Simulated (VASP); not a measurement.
# MgBe2SO2 (P3m1) in VASP: notebook

MgBe2SO2 is run at these levels: PBE; tasks: single point.

All numbers are computed with VASP 6.6.1; they aren't measurements. Logs are shortened: lines on timing, memory, paths and dates and some standing lists are left out, and cuts for length are marked.

### 1 The cell of the first run

The structure is trigonal, space group P3m1 (No. 156). The conventional cell has a = 2.987 Å, b = 2.987 Å, c = 8.042 Å, α = 90.00°, β = 90.00°, γ = 120.00°. Mg (site symmetry 3m) has 4 Be at 1.95 to 2.06 Å and 1 O at 2.67 Å within 2.7 Å. Within 2.6 Å of Be (site symmetry 3m) lie 1 Mg at 1.95 Å and 3 O at 2.25 Å. Within 2.7 Å of Be (site symmetry 3m) lie 3 Mg at 2.06 Å and 3 O at 2.32 Å. Within 2.6 Å of S (site symmetry 3m) lie 6 O at 1.98 to 2.00 Å. O (site symmetry 3m) has 3 S at 1.98 Å and 3 Be at 2.32 Å and 3 O at 2.63 Å and 1 Mg at 2.67 Å within 2.7 Å. O (site symmetry 3m) has 3 S at 2.00 Å and 3 Be at 2.25 Å and 3 O at 2.63 Å within 2.7 Å.

The cell was generated, and may not be a known phase.

### 2 Single point, PBE

INCAR

```
PREC = Accurate
ENCUT = 520
EDIFF = 1E-6
ISMEAR = 0
SIGMA = 0.1
LREAL = F
LASPH = T
NELM = 100
ALGO = Normal
ISIF = 2
LWAVE = F
LCHARG = T
GGA = PE
LELF = T
LVHAR = T
NBANDS = 21
```

KPOINTS

```
regular mesh
0
Gamma
  6 6 2
```

POSCAR

```
MgBe2SO2
1.0
    2.9874954300      0.0000000000      0.0000000000
   -1.4937477200      2.5872469400      0.0000000000
    0.0000000000      0.0000000000      8.0422188300
Mg Be S O
1 2 1 2
Direct
    0.0000000000      0.0000000000      0.4499650000
    0.0000000000      0.0000000000      0.6919419800
    0.3333333300      0.6666666700      0.3107000000
    0.6666666700      0.3333333300      0.9973989700
    0.0000000000      0.0000000000      0.1183410000
    0.3333333300      0.6666666700      0.8716530200
```

Potentials or basis: VASP PAW PBE potentials, release 64 (Mg, Be, S, O).

On the command line:

```
$ cat potpaw_PBE.64/Mg/POTCAR potpaw_PBE.64/Be/POTCAR potpaw_PBE.64/S/POTCAR potpaw_PBE.64/O/POTCAR > POTCAR
$ mpirun -np 1 vasp_std > vasp.out
```

OUTCAR:

```text
PREC = Accurate
   ENCUT = 520
   EDIFF = 1E-6
   ISMEAR = 0
   LREAL = F
   LASPH = T
   NELM = 100
   ISIF = 2
   GGA = PE

 ion  position               nearest neighbor table
   1  0.000  0.000  0.450-   2 1.95   3 2.06   3 2.06   3 2.06   5 2.67
   2  0.000  0.000  0.692-   1 1.95
   3  0.333  0.667  0.311-   1 2.06   1 2.06   1 2.06
   4  0.667  0.333  0.997-   5 1.98   5 1.98   5 1.98   6 2.00   6 2.00   6 2.00
   5  0.000  0.000  0.118-   4 1.98   4 1.98   4 1.98   1 2.67
   6  0.333  0.667  0.872-   4 2.00   4 2.00   4 2.00

  LATTYP: Found a hexagonal cell.
 ALAT       =     2.9874954300
 C/A-ratio  =     2.6919602116

  Lattice vectors:

 A1 = (   2.9874954300,   0.0000000000,   0.0000000000)
 A2 = (  -1.4937477200,   2.5872469400,   0.0000000000)
 A3 = (   0.0000000000,   0.0000000000,   8.0422188300)

Analysis of symmetry for initial positions (statically):
=====================================================================
 Subroutine PRICEL returns:
 Original cell was already a primitive cell.

 Routine SETGRP: Setting up the symmetry group for a
 hexagonal supercell.

 Subroutine GETGRP returns: Found  6 space group operations
 (whereof  6 operations were pure point group operations)
 out of a pool of 24 trial point group operations.

The static configuration has the point symmetry C_3v.

Analysis of symmetry for dynamics (positions and initial velocities):
=====================================================================
 Subroutine PRICEL returns:
 Original cell was already a primitive cell.

 Routine SETGRP: Setting up the symmetry group for a
 hexagonal supercell.

 Subroutine GETGRP returns: Found  6 space group operations
 (whereof  6 operations were pure point group operations)
 out of a pool of 24 trial point group operations.

The dynamic configuration has the point symmetry C_3v.

 Subroutine INISYM returns: Found  6 space group operations
 (whereof  6 operations are pure point group operations),
 and found     1 'primitive' translations

----------------------------------------------------------------------------------------

                                     Primitive cell

  volume of cell :      62.1614

[... 83 lines left out ...]
   ENCUT  =  520.0 eV  38.22 Ry    6.18 a.u.   5.55  5.55 14.95*2*pi/ulx,y,z
   NELM   =    100;   NELMIN=  2; NELMDL= -5     # of ELM steps
   EDIFF  = 0.1E-05   stopping-criterion for ELM
   LREAL  =      F    real-space projection
   EDIFFG = 0.1E-04   stopping-criterion for IOM
   NSW    =      0    number of steps for IOM
   IBRION =     -1    ionic relax: 0-MD 1-quasi-New 2-CG
   NFREE  =      0    steps in history (QN), initial steepest desc. (CG)
   ISIF   =      2    stress and relaxation
   ISYM   =      2    0-nonsym 1-usesym 2-fastsym
   POTIM  = 0.5000    time-step for ionic-motion
   TEBEG  =    0.0;   TEEND  =   0.0 temperature during run
   PSTRESS=    0.0 pullay stress
   NELECT =      24.0000    total number of electrons
   NUPDOWN=      -1.0000    fix difference up-down
   EMIN   =  10.00;   EMAX   =-10.00  energy-range for DOS
   EFERMI =   0.00;   METHOD = LEGACY
   ISMEAR =     0;   SIGMA  =   0.10  broadening in eV -4-tet -1-fermi 0-gaus
   EFERMI_NEDOS =   21; number of points for ismear=-14 and -15
   IALGO  =     38    algorithm
   IMIX   =      4    mixing-type and parameters
     AMIX     =   0.40;   BMIX     =  1.00
     AMIX_MAG =   1.60;   BMIX_MAG =  1.00
  volume/ion in A,a.u.               =      10.36        69.91
  Fermi-wavevector in a.u.,A,eV,Ry     =   1.192079  2.252702 19.334579  1.421051
  Thomas-Fermi vector in A             =   2.328125
   LORBIT       =      0    0 simple, 1 ext, 2 COOP (PROOUT), +10 PAW based schemes
   GGA     = PE    functional components
   LHFCALC =     F    Hartree Fock is set to
   AEXX    =    0.0000 exact exchange contribution
   IVDW    =     0    specifies the selected vdW correction
   LEPSILON=     F    determine dielectric tensor
   LRPA    =     F    only Hartree local field effects (RPA)
 non-spin polarized calculation
 Gauss-broadening in eV      SIGMA  =   0.10
  energy-cutoff  :      520.00
  volume of cell :       62.16
 maximum number of plane-waves:      1698
 NGX is ok and might be reduce to    24

 number of electron      24.0000005 magnetization

 Free energy of the ion-electron system (eV)
  ---------------------------------------------------
  ext. energy  EPLUGINS =         0.00000000
  ---------------------------------------------------
  free energy    TOTEN  =       -15.93639671 eV

  energy without entropy =      -15.92528279  energy(sigma->0) =      -15.93083975

 E-fermi :   7.0307     XC(G=0): -10.7775

 val. band max:        6.8017460539   @ k =   0.1667   0.1667   0.5000
 cond. band min:       7.0326799061   @ k =   0.1667   0.0000   0.0000
 fundamental gap:      0.2309338522
 Fermi energy:         7.0307027117

 k-point     1 :       0.0000    0.0000    0.0000
  band No.  band energies     occupation
      1     -17.0807      2.00000
      2     -14.0475      2.00000
      3      -5.3392      2.00000
      4      -0.9608      2.00000
      5       0.2662      2.00000
      6       0.5927      2.00000
[... 325 lines left out ...]
     20      12.3186      0.00000
     21      14.0840      0.00000

------------------------ aborting loop because EDIFF is reached ----------------------------------------

  FORCE on cell =-STRESS in cart. coord.  units (eV):
  Direction    XX          YY          ZZ          XY          YZ          ZX
  --------------------------------------------------------------------------------------
  -------------------------------------------------------------------------------------
  Total       11.8391025     11.8391025     21.1312110     -0.0000000      0.0000000      0.0000000
  in kB      305.1464664    305.1464673    544.6455392     -0.0000006      0.0000000      0.0000000
  external PRESSURE =     384.9794910 kB  Pullay stress =       0.0000000 kB

 VOLUME and BASIS-vectors are now :
 -----------------------------------------------------------------------------
  energy-cutoff  :      520.00
  volume of cell :       62.16
      direct lattice vectors                 reciprocal lattice vectors
     2.987495430  0.000000000  0.000000000     0.334728546  0.193255616  0.000000000
    -1.493747720  2.587246940  0.000000000     0.000000000  0.386511231  0.000000000
     0.000000000  0.000000000  8.042218830     0.000000000  0.000000000  0.124343794

 POSITION                                       TOTAL-FORCE (eV/Angst)
 -----------------------------------------------------------------------------------
      0.00000      0.00000      3.61872         0.000000      0.000000      1.027249
      0.00000      0.00000      5.56475         0.000000      0.000000      5.042433
     -0.00000      1.72483      2.49872         0.000000      0.000000     -5.544621
      1.49375      0.86242      8.02130         0.000000      0.000000      0.067194
      0.00000      0.00000      0.95172        -0.000000      0.000000      1.546645
     -0.00000      1.72483      7.01002        -0.000000     -0.000000     -2.138899
 -----------------------------------------------------------------------------------
    total drift:                                0.000012     -0.000007     -0.001012

  FREE ENERGIE OF THE ION-ELECTRON SYSTEM (eV)
  ---------------------------------------------------
  free  energy   TOTEN  =       -15.9363967136 eV

  energy  without entropy=      -15.9252827872  energy(sigma->0) =      -15.93083975
```

OSZICAR:

```text
N       E                     dE             d eps       ncg     rms          rms(c)
DAV:   1     0.966069319852E+02    0.96607E+02   -0.11514E+04   588   0.104E+03
DAV:   2    -0.115003536879E+02   -0.10811E+03   -0.10200E+03   767   0.207E+02
DAV:   3    -0.190025734324E+02   -0.75022E+01   -0.73657E+01   745   0.556E+01
DAV:   4    -0.191013456494E+02   -0.98772E-01   -0.98573E-01   672   0.682E+00
DAV:   5    -0.191026284601E+02   -0.12828E-02   -0.12826E-02   765   0.738E-01    0.275E+01
DAV:   6    -0.160898533380E+02    0.30128E+01   -0.18992E+01   707   0.198E+01    0.170E+01
DAV:   7    -0.159805736150E+02    0.10928E+00   -0.21896E+00   700   0.846E+00    0.159E+01
DAV:   8    -0.160868798791E+02   -0.10631E+00   -0.11365E+00   674   0.707E+00    0.113E+01
DAV:   9    -0.159367208135E+02    0.15016E+00   -0.52335E-01   716   0.588E+00    0.171E+00
DAV:  10    -0.159365985261E+02    0.12229E-03   -0.76976E-02   656   0.185E+00    0.106E+00
DAV:  11    -0.159364953931E+02    0.10313E-03   -0.53480E-03   702   0.486E-01    0.858E-01
DAV:  12    -0.159364287481E+02    0.66645E-04   -0.31279E-04   736   0.117E-01    0.443E-01
DAV:  13    -0.159364079668E+02    0.20781E-04   -0.88822E-05   692   0.519E-02    0.262E-01
DAV:  14    -0.159363968152E+02    0.11152E-04   -0.34905E-05   692   0.464E-02    0.320E-02
DAV:  15    -0.159363967136E+02    0.10150E-06   -0.66570E-06   646   0.170E-02
   1 F= -.15936397E+02 E0= -.15930840E+02  d E =-.111139E-01
```

It took 15 s on 1 thread of Intel Xeon Platinum 8559C (Emerald Rapids), shared host; peak memory 0.18 GiB.

Results:

* Free energy: -15.9364 eV
* Pressure: 38.5 GPa
* Largest force: 5.545 eV/Å
* Band gap on the k mesh: zero (bands 12 and 13 overlap by 0.02 eV)

Forces in eV/Å, atoms in the order of the input:
```
Mg   0.000  0.000  1.027
Be   0.000  0.000  5.042
Be   0.000  0.000 -5.545
S    0.000  0.000  0.067
O    0.000  0.000  1.547
O    0.000  0.000 -2.139
```

Caveat: the k points lie up to 0.40 Å⁻¹ apart; semilocal functionals underestimate gaps, and a narrow one can read as zero; forces of over 1 eV/Å act on the atoms, so gaps and moduli don't describe the material at rest.

### 3 Single point, PBE

This run uses another cell than the first one, of 12.98 Å³/atom.

INCAR

```
SYSTEM = MgBe2SO2
ALGO = Normal
EDIFF = 1E-6
ENCUT = 520
GGA = PE
ISIF = 2
ISMEAR = 0
LASPH = .True.
LCHARG = .True.
LELF = .True.
LREAL = .False.
LVHAR = .True.
LWAVE = .False.
NBANDS = 21
NELM = 100
PREC = Accurate
SIGMA = 0.1
```

KPOINTS

```
k-points
0
Gamma
  6 6 2
  0 0 0
```

POSCAR

```
MgBe2SO2
1.0
    2.7287895804      0.0000000026      0.0000000000
   -1.3643947925      2.3632010969      0.0000000000
    0.0000000000      0.0000000000     12.0784892524
Mg Be S O
1 2 1 2
Direct
    0.0000000000      0.0000000000      0.4444563257
    0.0000000000      0.0000000000      0.7409896962
    0.3333333333      0.6666666667      0.2290342947
    0.6666666667      0.3333333333      1.0283016863
    0.0000000000      0.0000000000      0.2612352752
    0.3333333333      0.6666666667      0.7359826919
```

Potentials or basis: VASP PAW PBE potentials, release 64 (Mg, Be, S, O).

On the command line:

```
$ cat potpaw_PBE.64/Mg/POTCAR potpaw_PBE.64/Be/POTCAR potpaw_PBE.64/S/POTCAR potpaw_PBE.64/O/POTCAR > POTCAR
$ mpirun -np 1 vasp_std > vasp.out
```

Run time: 19 s. Hardware: 1 thread of Intel Xeon Platinum 8559C (Emerald Rapids), shared host; peak memory 0.18 GiB.

Results (log left out):

* Free energy: -32.0633 eV
* Pressure: 0.2 GPa
* Largest force: 0.011 eV/Å
* Band gap on the k mesh: zero (bands 12 and 13 overlap by 1.83 eV)

Forces in eV/Å, atoms in the order of the input:
```
Mg   0.000  0.000 -0.008
Be   0.000  0.000  0.001
Be   0.000  0.000  0.001
S    0.000  0.000  0.011
O    0.000  0.000 -0.004
O    0.000  0.000 -0.001
```

Levels at points of the mesh, in eV from the Fermi level:
| k point | band 9 | band 10 | band 11 | band 12 | band 13 | band 14 | band 15 | band 16 |
| --- | --- | --- | --- | --- | --- | --- | --- | --- |
| (0.00, 0.00, 0.00) | -3.18 | -2.72 | -2.72 | 1.76 | 3.73 | 3.73 | 3.93 | 6.99 |
| (0.50, 0.00, 0.00) | -4.10 | -2.54 | -1.06 | 0.40 | 1.26 | 2.33 | 4.34 | 5.74 |
| (0.00, 0.00, 0.50) | -2.79 | -2.72 | -2.72 | 1.41 | 3.73 | 3.73 | 4.78 | 5.65 |
| (0.50, 0.00, 0.50) | -4.10 | -2.54 | -1.05 | 0.40 | 1.26 | 2.32 | 4.21 | 5.80 |

Caveat: the k points lie up to 0.44 Å⁻¹ apart, too coarse for converged energies and pressures of a metal.

The gap in the log of VASP goes by the Fermi energy; the results here count the filled bands.